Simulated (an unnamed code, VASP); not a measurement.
# One calculation of Ti3O2, two programs

INCAR

```
SYSTEM = Ti3O2
PREC     = Accurate       ! precision mode
ENCUT    = 520            ! plane-wave cutoff, eV
EDIFF    = 1E-6           ! SCF threshold, eV
ISMEAR   = 0              ! smearing method
SIGMA    = 0.1            ! smearing width, eV
LREAL    = .FALSE.        ! projectors in reciprocal space
LASPH    = .TRUE.         ! aspherical terms in the spheres
NELM     = 150            ! most SCF steps
ALGO     = Normal         ! electronic algorithm
ISIF     = 2              ! what is computed and relaxed
LWAVE    = .FALSE.        ! write WAVECAR
LCHARG   = .TRUE.         ! write CHGCAR
ISPIN    = 2              ! spin polarisation
MAGMOM   = -1 -1 1 0 0    ! initial moments
LORBIT   = 11             ! projections on sites
LMAXMIX  = 4              ! l up to which the mixer works
GGA      = PE             ! functional
LELF     = .TRUE.         ! ELF
LVHAR    = .TRUE.       
NBANDS   = 36             ! bands
```

File KPOINTS:

```
regular mesh
0
G
  4 4 6
  0 0 0
```

File POSCAR:

```
Ti3O2
1.0
    2.9380209100     -3.3194537300      0.0000000000
    2.9380209100      3.3194537300      0.0000000000
    0.0000000000      0.0000000000      3.3296530800
Ti O
3 2
Direct
    0.0000000000      0.5000000000      0.0000000000
    0.5000000000      0.0000000000      0.0000000000
    0.0000000000      0.0000000000      0.0000000000
    0.5000000000      0.5000000000      0.5000000000
    0.5000000000      0.5000000000      0.0000000000
```

Input for the unnamed code:

```yaml
crystal:
  lattice:
    - [2.93802091, -3.31945373, 0.0]
    - [2.93802091, 3.31945373, 0.0]
    - [0.0, 0.0, 3.32965308]
  atoms:
    - { symbol: Ti, position: [0.0, 0.5, 0.0], spin: -1.0 }
    - { symbol: Ti, position: [0.5, 0.0, 0.0], spin: -1.0 }
    - { symbol: Ti, position: [0.0, 0.0, 0.0], spin: 1.0 }
    - { symbol: O, position: [0.5, 0.5, 0.5] }
    - { symbol: O, position: [0.5, 0.5, 0.0] }
basis:
  ecutwfc: 420
kpoints:
  mp_grid: { grid: [4, 4, 6] }
hamiltonian:
  xc: pbe
scf:
  occupations: { method: gaussian, width: 0.1 }
  lower_state_search: "off"
output:
  forces: true
  stress: true
  eigenvalues: true
  populations: true
magnetization:
  spin_polarized: true
```

Alike in both runs: task single point; functional PBE; k mesh 4 × 4 × 6; occupations gaussian, width 0.1 eV; collinear spin.

|  | VASP | unnamed code |
| --- | --- | --- |
| version | VASP 6.6.1 | unnamed code |
| potentials or method | VASP PAW PBE potentials, release 64 (Ti_sv, O), cutoff 520 eV | scalar-relativistic, plane waves, PAW |
| valence electrons in the cell | 48 | 48 |

The unnamed code gave:

```
gap on the k mesh at the Fermi level (eV)                     : none
pressure (GPa)                                                : 15.8
traceless stress, the component that is largest in VASP (GPa) : 8.64
net moment per atom (μB)                                      : 0.00
```

Which values does VASP return?

gap on the k mesh at the Fermi level (eV): none; pressure (GPa): 16.1; traceless stress, the component that is largest in VASP (GPa): 8.09; net moment per atom (μB): 0.00.

A gap of «none» marks a metal or a gap that the smearing closes. With one functional, cell and mesh, what is left measures potentials, basis and numerics. The unnamed code's warnings: seeded moment not kept.

Run times:

- unnamed code: 29 s of wall time on 1 thread of an Intel Xeon at 2.5 GHz (Skylake/Cascade Lake), started by `dft run input.yaml --threads 1 --pin off --max-ram 2560MiB --backend cpu --events-out ev --progress --plain --runs-dir out`.

Each run was timed once on a shared host, so it is rough. A run may also have computed things that aren't shown. The unnamed code was a development build. These times show the scale of the cost.
